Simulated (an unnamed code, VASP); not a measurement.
# Y in VASP and in the unnamed code

Contents of INCAR:

```
PREC = Accurate ; ENCUT = 520
EDIFF = 1E-6 ; ISMEAR = 0
SIGMA = 0.1 ; LREAL = F
LASPH = T ; NELM = 100
ALGO = Normal ; ISIF = 2
LWAVE = F ; LCHARG = F
GGA = PE ; NBANDS = 18
```

Contents of KPOINTS:

```
Automatic mesh
0
Gamma
  6 6 4
```

POSCAR

```
Y
1.0
    3.6631000000      0.0000000000      0.0000000000
   -1.8315500000      3.1723376566      0.0000000000
    0.0000000000      0.0000000000      5.8147000000
Y
2
Direct
    0.3333333333      0.6666666667      0.2500000000
    0.6666666667      0.3333333333      0.7500000000
```

Input for the unnamed code:

```yaml
crystal:
  lattice:
    - [3.6631, 0.0, 0.0]
    - [-1.83155, 3.1723376566, 0.0]
    - [0.0, 0.0, 5.8147]
  atoms:
    - { symbol: "Y", position: [0.3333333333, 0.6666666667, 0.25] }
    - { symbol: "Y", position: [0.6666666667, 0.3333333333, 0.75] }
basis:
  ecutwfc: 420
kpoints:
  mp_grid: { grid: [6, 6, 4] }
hamiltonian:
  xc: pbe
scf:
  occupations: { method: gaussian, width: 0.1 }
output:
  forces: true
  stress: true
  eigenvalues: true
```

Alike in both runs: task single point; functional PBE; k mesh 6 × 6 × 4; occupations gaussian, width 0.1 eV; no spin polarisation.

|  | VASP | unnamed code |
| --- | --- | --- |
| version | VASP 6.6.1 | unnamed code |
| potentials or method | VASP PAW PBE potentials, release 64 (Y_sv) | scalar-relativistic, plane waves, PAW |
| plane-wave cutoff (eV) | 520 | 420 |
| valence electrons in the cell | 22 | 22 |

The unnamed code gave:

- gap on the k mesh at the Fermi level (eV): none
- pressure (GPa): -1.0
- traceless stress, the component that is largest in VASP (GPa): -1.10

**Question.** Estimate VASP's values.

**Answer.** gap on the k mesh at the Fermi level (eV): none; pressure (GPa): -1.1; traceless stress, the component that is largest in VASP (GPa): -1.10.

A gap of «none» marks a metal or a gap that the smearing closes.

Cost of the runs:

- unnamed code: 1.6 s of wall time on 1 thread of an Intel Xeon Platinum 8488C (Sapphire Rapids), started by `dft run input.yaml --threads 1 --pin off --max-ram 2560MiB --backend cpu --events-out ev --progress --plain --runs-dir out`.

Each time is that of a single run on a host shared with other jobs, which can slow it. A run may also have computed things that aren't shown. The unnamed code was a development build.
